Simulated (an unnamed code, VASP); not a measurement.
## One calculation of Ba3Rh, two programs

File INCAR:

```
SYSTEM = Ba3Rh
PREC = Accurate ; ENCUT = 600
EDIFF = 1E-6 ; ISMEAR = 0
SIGMA = 0.1 ; LREAL = .False.
LASPH = .True. ; NELM = 80
ALGO = Fast ; ISIF = 3
LWAVE = .False. ; LCHARG = .False.
GGA = PE ; IBRION = 2
NSW = 90 ; EDIFFG = -0.04
```

File KPOINTS:

```
Automatic mesh
0
Gamma
  4 4 4
  0 0 0
```

File POSCAR:

```
Ba3Rh
1.0
    4.9726917303      0.0000000000      0.0000000000
    0.0000000000      4.9726917303      0.0000000000
    0.0000000000      0.0000000000      4.9726917303
Ba Rh
3 1
Direct
    0.0000000000      0.5000000000      0.5000000000
    0.5000000000      0.0000000000      0.5000000000
    0.5000000000      0.5000000000      0.0000000000
    0.0000000000      0.0000000000      0.0000000000
```

Input for the unnamed code:

```yaml
crystal:
  lattice:
    - [4.9726917303, 0.0, 0.0]
    - [0.0, 4.9726917303, 0.0]
    - [0.0, 0.0, 4.9726917303]
  atoms:
    - { symbol: Ba, position: [0.0, 0.5, 0.5] }
    - { symbol: Ba, position: [0.5, 0.0, 0.5] }
    - { symbol: Ba, position: [0.5, 0.5, 0.0] }
    - { symbol: Rh, position: [0.0, 0.0, 0.0] }
basis:
  ecutwfc: 420
kpoints:
  mp_grid: { grid: [4, 4, 4] }
hamiltonian:
  xc: pbe
scf:
  occupations: { method: gaussian, width: 0.1 }
  lower_state_search: "off"
output:
  forces: true
  stress: true
  eigenvalues: true
relax:
  adjacent_minimum: "off"
  f_tol: 0.04
  max_steps: 70
  cell: { stress_tol: 0.4 }
```

Alike in both runs: task relaxation of cell and atoms; functional PBE; k mesh 4 × 4 × 4; occupations gaussian, width 0.1 eV; no spin polarisation.

|  | VASP | unnamed code |
| --- | --- | --- |
| version | VASP 6.6.1 | unnamed code |
| potentials or method | VASP PAW PBE potentials, release 64 (Ba_sv, Rh_pv), cutoff 600 eV | scalar-relativistic, plane waves, PAW |
| valence electrons in the cell | 45 | 47 |

```tsv
	VASP	unnamed code	unnamed code less VASP
gap on the k mesh at the Fermi level, each at its own relaxed structure (eV)	none	none	-
relaxed volume (Å³/atom)	38.42	36.83	-1.590
relaxed cell length with the largest relative difference (Å)	5.356	5.281	-0.0749
```

A gap of «none» marks a metal or a gap that the smearing closes. VASP's potentials hold 45 valence electrons a cell and the unnamed code's 47, so a difference there can come from the potentials and not from the codes.

Spin-orbit coupling is off throughout. Noted on VASP's run: the volume moved by over 15 %.

How long it took:

|  | unnamed code | VASP |
| --- | --- | --- |
| wall time | 7.1 s | not given |
| run on | 1 thread | 1 core |
| processor | Intel Xeon 6975P-C (Granite Rapids) | Intel Xeon 6975P-C (Granite Rapids) |
| launch command | `dft run input.yaml --threads 1 --pin off --max-ram 2560MiB --backend cpu --events-out ev --progress --plain --runs-dir out` | `mpirun -np 1 vasp_std > vasp.out` |

Each time is that of a single run on a shared host, so it is rough. The unnamed code's time covers its whole relaxation, of 4 steps. The unnamed code was a development build.
